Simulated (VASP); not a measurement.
# Li (C2/c) in VASP: a series of runs

Runs on Li. Level: RPBE. Tasks: single point.

Everything below comes from runs of VASP 6.6.1. Logs are shortened: lines on timing, memory, paths and dates and some standing lists are left out, and cuts for length are marked.

### 1 The cell of the first run

The structure is monoclinic, space group C2/c (No. 15). Conventional cell: a = 2.921 Å, b = 7.607 Å, c = 4.085 Å, α = 90.00°, β = 110.88°, γ = 90.00°. Li (site symmetry 2) has 10 Li at 2.79 to 3.48 Å within 3.7 Å.

### 2 Single point, RPBE

INCAR

```
ALGO = Normal
EDIFF = 1E-6
ENCUT = 520
GGA = RP
ISIF = 2
ISMEAR = -1
ISYM = 0
LASPH = True
LCHARG = False
LREAL = False
LWAVE = False
NBANDS = 10
NELM = 60
PREC = Accurate
SIGMA = 0.1
```

KPOINTS

```
k-points
0
Gamma
  12 12 8
```

POSCAR

```
Li
1.0
   -2.6900747211      2.6887960904      1.4607372539
    2.6887960904     -2.6900747211      1.4607372539
    2.6992599171      2.6992599171     -1.4630790685
Li
2
Direct
    0.9995028624      0.0004971376      1.0000000000
    0.7504971376      0.2495028624      0.5000000000
```

Potentials or basis: VASP PAW PBE potentials, release 64 (Li_sv).

The run is started by

```sh
> cat potpaw_PBE.64/Li_sv/POTCAR > POTCAR
> mpirun -np 1 vasp_std > vasp.out
```

OUTCAR:

```text
EDIFF = 1E-6
   ENCUT = 520
   GGA = RP
   ISIF = 2
   ISMEAR = -1
   ISYM = 0
   LASPH = True
   LREAL = False
   NELM = 60
   PREC = Accurate

 ion  position               nearest neighbor table
   1  1.000  0.000  0.000-
   2  0.750  0.250  0.500-

IMPORTANT INFORMATION: All symmetrisations will be switched off!
NOSYMM: (Re-)initialisation of all symmetry stuff for point group C_1.

----------------------------------------------------------------------------------------

                                     Primitive cell

  volume of cell :      42.4067

  direct lattice vectors                    reciprocal lattice vectors
    -2.690074721  2.688796090  1.460737254    -0.000167839  0.185744788  0.342374127
     2.688796090 -2.690074721  1.460737254     0.185744788 -0.000167839  0.342374127
     2.699259917  2.699259917 -1.463079068     0.185279913  0.185279913  0.000162182

  length of vectors
     4.074295000  4.074295000  4.088105742     0.389514053  0.389514053  0.262025416

  position of ions in fractional coordinates (direct lattice)
     0.999502862  0.000497138  1.000000000
     0.750497138  0.249502862  0.500000000

  ion indices of the primitive-cell ions
   primitive index   ion index
                 1           1
                 2           2

----------------------------------------------------------------------------------------

 KPOINTS: k-points

Automatic generation of k-mesh.
 Grid dimensions read from file:
 generate k-points for:   12   12    8

 Generating k-lattice:

  Cartesian coordinates                     Fractional coordinates (reciprocal lattice)
    -0.000013987  0.015478732  0.028531177     0.083333333 -0.000000000  0.000000000
     0.015478732 -0.000013987  0.028531177    -0.000000000  0.083333333  0.000000000
     0.023159989  0.023159989  0.000020273    -0.000000000 -0.000000000  0.125000000

  Length of vectors
     0.032459504  0.032459504  0.032753177

  Shift w.r.t. Gamma in fractional coordinates (k-lattice)
     0.000000000  0.000000000  0.000000000

 Subroutine IBZKPT returns following result:
 ===========================================

 Found    580 irreducible k-points:

 Following reciprocal coordinates:
            Coordinates               Weight
  0.000000  0.000000  0.000000      1.000000
  0.083333 -0.000000  0.000000      2.000000
  0.000000 -0.083333 -0.000000      2.000000
  0.166667  0.000000  0.000000      2.000000
 -0.000000 -0.166667 -0.000000      2.000000
  0.250000  0.000000  0.000000      2.000000
[... 16 lines left out ...]
  0.500000  0.083333  0.000000      2.000000
 -0.083333  0.500000  0.000000      2.000000
 [... further k-points ...]
   k-points           NKPTS =    580   k-points in BZ     NKDIM =    580   number of bands    NBANDS=     10
   number of dos      NEDOS =    301   number of ions     NIONS =      2
   total plane-waves  NPLWV =  27000
   dimension x,y,z NGX =    30 NGY =   30 NGZ =   30
   dimension x,y,z NGXF=    60 NGYF=   60 NGZF=   60
   ions per type =               2
   NGX,Y,Z   is equivalent  to a cutoff of  12.24, 12.24, 12.20 a.u.
   NGXF,Y,Z  is equivalent  to a cutoff of  24.48, 24.48, 24.40 a.u.
 SYSTEM =  unknown system
   PREC   = accura    normal or accurate (medium, high low for compatibility)
   ISTART =      0    job   : 0-new  1-cont  2-samecut
   ICHARG =      2    charge: 1-file 2-atom 10-const
   ISPIN  =      1    spin polarized calculation?
   LNONCOLLINEAR =      F non collinear calculations
   LSORBIT =      F    spin-orbit coupling
   LASPH  =      T    aspherical Exc in radial PAW
   ENCUT  =  520.0 eV  38.22 Ry    6.18 a.u.   7.58  7.58  7.60*2*pi/ulx,y,z
   NELM   =     60;   NELMIN=  2; NELMDL= -5     # of ELM steps
   EDIFF  = 0.1E-05   stopping-criterion for ELM
   LREAL  =      F    real-space projection
   EDIFFG = 0.1E-04   stopping-criterion for IOM
   NSW    =      0    number of steps for IOM
   IBRION =     -1    ionic relax: 0-MD 1-quasi-New 2-CG
   NFREE  =      0    steps in history (QN), initial steepest desc. (CG)
   ISIF   =      2    stress and relaxation
   ISYM   =      0    0-nonsym 1-usesym 2-fastsym
   POTIM  = 0.5000    time-step for ionic-motion
   TEBEG  =    0.0;   TEEND  =   0.0 temperature during run
   PSTRESS=    0.0 pullay stress
   NELECT =       6.0000    total number of electrons
   NUPDOWN=      -1.0000    fix difference up-down
   EMIN   =  10.00;   EMAX   =-10.00  energy-range for DOS
   EFERMI =   0.00;   METHOD = LEGACY
   ISMEAR =    -1;   SIGMA  =   0.10  broadening in eV -4-tet -1-fermi 0-gaus
   EFERMI_NEDOS =   21; number of points for ismear=-14 and -15
   IALGO  =     38    algorithm
   IMIX   =      4    mixing-type and parameters
     AMIX     =   0.40;   BMIX     =  1.00
     AMIX_MAG =   1.60;   BMIX_MAG =  1.00
  volume/ion in A,a.u.               =      21.20       143.09
  Fermi-wavevector in a.u.,A,eV,Ry     =   0.853061  1.612052  9.901147  0.727714
  Thomas-Fermi vector in A             =   1.969446
   LORBIT       =      0    0 simple, 1 ext, 2 COOP (PROOUT), +10 PAW based schemes
   GGA     = RP    functional components
   LHFCALC =     F    Hartree Fock is set to
   AEXX    =    0.0000 exact exchange contribution
   IVDW    =     0    specifies the selected vdW correction
   LEPSILON=     F    determine dielectric tensor
   LRPA    =     F    only Hartree local field effects (RPA)
 non-spin polarized calculation
  energy-cutoff  :      520.00
  volume of cell :       42.41
 maximum number of plane-waves:      1158
   NGX = 15   NGY = 15   NGZ = 15

 number of electron       6.0000008 magnetization

 Free energy of the ion-electron system (eV)
  ---------------------------------------------------
  ext. energy  EPLUGINS =         0.00000000
  ---------------------------------------------------
  free energy    TOTEN  =        -3.49444172 eV

  energy without entropy =       -3.46285588  energy(sigma->0) =       -3.47864880

 E-fermi :   0.5108     XC(G=0):  -6.9000

 val. band max:        0.5073698125   @ k =  -0.0833  -0.4167   0.1250
 cond. band min:       0.5132462166   @ k =  -0.4167  -0.4167   0.3750
 fundamental gap:      0.0058764042
 Fermi energy:         0.5107950409

 k-point     1 :       0.0000    0.0000    0.0000
  band No.  band energies     occupation
      1     -46.4048      2.00000
      2     -46.3713      2.00000
      3      -2.9276      2.00000
      4       4.1203      0.00000
      5       4.1811      0.00000
      6       6.4877      0.00000
      7       8.9438      0.00000
      8      13.0193      0.00000
      9      13.0321      0.00000
     10      13.8264      0.00000

 k-point     2 :       0.0833   -0.0000    0.0000
  band No.  band energies     occupation
      1     -46.4036      2.00000
      2     -46.3712      2.00000
      3      -2.8086      2.00000
      4       4.0147      0.00000
      5       4.2249      0.00000
      6       6.9256      0.00000
      7       8.7617      0.00000
      8      12.4033      0.00000
      9      12.8151      0.00000
     10      12.9594      0.00000

 k-point     3 :       0.0000   -0.0833   -0.0000
  band No.  band energies     occupation
      1     -46.4036      2.00000
      2     -46.3712      2.00000
      3      -2.8086      2.00000
      4       4.0147      0.00000
      5       4.2249      0.00000
      6       6.9256      0.00000
      7       8.7617      0.00000
      8      12.4033      0.00000
      9      12.8151      0.00000
     10      12.9594      0.00000

 k-point     4 :       0.1667    0.0000    0.0000
  band No.  band energies     occupation
      1     -46.4004      2.00000
      2     -46.3708      2.00000
      3      -2.4513      2.00000
      4       3.8440      0.00000
      5       4.4008      0.00000
      6       8.0035      0.00000
      7       8.2212      0.00000
      8      10.7974      0.00000
      9      11.4840      0.00000
     10      12.0736      0.00000

 k-point     5 :      -0.0000   -0.1667   -0.0000
  band No.  band energies     occupation
      1     -46.4004      2.00000
      2     -46.3708      2.00000
      3      -2.4513      2.00000
      4       3.8440      0.00000
      5       4.4008      0.00000
      6       8.0035      0.00000
      7       8.2212      0.00000
      8      10.7974      0.00000
      9      11.4840      0.00000
     10      12.0736      0.00000

 k-point     6 :       0.2500    0.0000    0.0000
  band No.  band energies     occupation
      1     -46.3958      2.00000
      2     -46.3705      2.00000
      3      -1.8567      2.00000
      4       3.8498      0.00000
      5       4.5873      0.00000
      6       7.1345      0.00000
      7       9.1972      0.00000
      8       9.3176      0.00000
      9      10.5318      0.00000
     10      10.7302      0.00000
[... 183 lines left out ...]
 k-point    21 :       0.4167    0.0833    0.0000
  band No.  band energies     occupation
      1     -46.3854      2.00000
      2     -46.3711      2.00000
      3       0.6760      0.32157
      4       2.5592      0.00000
      5       4.7065      0.00000
      6       5.0261      0.00000
      7       6.9683      0.00000
      8       7.7072      0.00000
      9      10.5745      0.00000
     10      12.9746      0.00000

 k-point    22 :      -0.0833   -0.4167    0.0000
  band No.  band energies     occupation
      1     -46.3854      2.00000
      2     -46.3711      2.00000
      3       0.6760      0.32157
      4       2.5592      0.00000
      5       4.7065      0.00000
      6       5.0261      0.00000
      7       6.9683      0.00000
      8       7.7072      0.00000
      9      10.5745      0.00000
     10      12.9709      0.00000

 k-point    23 :       0.5000    0.0833    0.0000
  band No.  band energies     occupation
      1     -46.3859      2.00000
      2     -46.3719      2.00000
      3       0.2627      1.84557
      4       2.9527      0.00000
      5       4.0976      0.00000
      6       5.2025      0.00000
      7       7.3252      0.00000
      8       8.0569      0.00000
      9      10.7469      0.00000
     10      13.1432      0.00000

 k-point    24 :      -0.0833    0.5000    0.0000
  band No.  band energies     occupation
      1     -46.3859      2.00000
      2     -46.3719      2.00000
      3       0.2627      1.84557
      4       2.9527      0.00000
      5       4.0976      0.00000
      6       5.2025      0.00000
      7       7.3252      0.00000
      8       8.0569      0.00000
      9      10.7469      0.00000
     10      13.1436      0.00000

 [... further k-points ...]

------------------------ aborting loop because EDIFF is reached ----------------------------------------

  FORCE on cell =-STRESS in cart. coord.  units (eV):
  Direction    XX          YY          ZZ          XY          YZ          ZX
  --------------------------------------------------------------------------------------
  -------------------------------------------------------------------------------------
  Total       -0.0276677     -0.0276679     -0.0237305      0.0093774     -0.0050985     -0.0050986
  in kB       -1.0453177     -1.0453266     -0.8965663      0.3542877     -0.1926289     -0.1926318
  external PRESSURE =      -0.9957369 kB  Pullay stress =       0.0000000 kB

 VOLUME and BASIS-vectors are now :
 -----------------------------------------------------------------------------
  energy-cutoff  :      520.00
  volume of cell :       42.41
      direct lattice vectors                 reciprocal lattice vectors
    -2.690074721  2.688796090  1.460737254    -0.000167839  0.185744788  0.342374127
     2.688796090 -2.690074721  1.460737254     0.185744788 -0.000167839  0.342374127
     2.699259917  2.699259917 -1.463079068     0.185279913  0.185279913  0.000162182

 POSITION                                       TOTAL-FORCE (eV/Angst)
 -----------------------------------------------------------------------------------
     -2.68740      2.68612      1.46074        -0.008029      0.008029     -0.000000
      0.00160      2.69638      0.72920         0.008029     -0.008029      0.000000
 -----------------------------------------------------------------------------------
    total drift:                                0.000001     -0.000002      0.000001

  FREE ENERGIE OF THE ION-ELECTRON SYSTEM (eV)
  ---------------------------------------------------
  free  energy   TOTEN  =        -3.4944417233 eV

  energy  without entropy=       -3.4628558762  energy(sigma->0) =       -3.47864880
```

It took 90 s on 1 thread of Intel Xeon 6975P-C (Granite Rapids), shared host; peak memory 0.3 GiB.

What came out:

- Free energy: -3.4944 eV
- Largest force: 0.011 eV/Å
- Band gap on the k mesh: zero (bands 3 and 4 overlap by 2.76 eV)

Forces in eV/Å, atoms in the order of the input:
```
Li  -0.008  0.008  0.000
Li   0.008 -0.008  0.000
```

Caveat: the cutoff is under 1.25 times the usual one of these potentials, so pressure, stress and relaxed cells hold a basis-set (Pulay) error; the PAW data sets were made with another functional, which shifts forces and pressure a little.

### 3 Single point, RPBE

INCAR

```
SYSTEM = Li
  ALGO = Normal
  EDIFF = 1E-6
  ENCUT = 520
  GGA = RP
  ISIF = 2
  ISMEAR = -1
  LASPH = .TRUE.
  LCHARG = .TRUE.
  LELF = .TRUE.
  LREAL = .FALSE.
  LVHAR = .TRUE.
  LWAVE = .FALSE.
  NBANDS = 10
  NELM = 100
  PREC = Accurate
  SIGMA = 0.1
```

KPOINTS

```
k-points
0
G
  20 20 14
  0 0 0
```

POSCAR is that of step 2.

Potentials or basis: VASP PAW PBE potentials, release 64 (Li_sv).

The run is started by

```sh
> cat potpaw_PBE.64/Li_sv/POTCAR > POTCAR
> mpirun -np 1 vasp_std > vasp.out
```

Wall time 3.8 min (1 thread of Intel Xeon 6975P-C (Granite Rapids), shared host); peak memory 0.53 GiB.

Results (log left out):

| Property | Result |
| --- | --- |
| Free energy | -3.4936 eV |
| Largest force | 0.012 eV/Å |
| Band gap on the k mesh | zero (bands 3 and 4 overlap by 2.80 eV) |

Forces on the atoms (eV/Å):
```
Li  -0.008  0.008  0.000
Li   0.008 -0.008  0.000
```

Levels at points of the mesh, in eV from the Fermi level:
| k point | band 1 | band 2 | band 3 | band 4 | band 5 | band 6 | band 7 |
| --- | --- | --- | --- | --- | --- | --- | --- |
| (0.00, 0.00, 0.00) | -46.93 | -46.89 | -3.45 | 3.60 | 3.66 | 5.96 | 8.42 |
| (0.50, 0.00, 0.00) | -46.91 | -46.89 | 0.16 | 1.95 | 4.39 | 4.69 | 5.97 |
| (0.50, 0.50, 0.00) | -46.91 | -46.91 | -1.46 | -1.46 | 6.10 | 6.13 | 9.10 |
| (0.00, 0.00, 0.50) | -46.91 | -46.91 | -1.47 | -1.47 | 6.16 | 6.16 | 9.15 |
| (0.50, 0.00, 0.50) | -46.91 | -46.89 | 0.16 | 1.93 | 4.40 | 4.69 | 5.99 |
| (0.50, 0.50, 0.50) | -46.91 | -46.91 | -0.45 | -0.45 | 2.19 | 2.19 | 11.23 |

Caveat: the cutoff is under 1.25 times the usual one of these potentials, so pressure, stress and relaxed cells hold a basis-set (Pulay) error; the PAW data sets were made with another functional, which shifts forces and pressure a little.
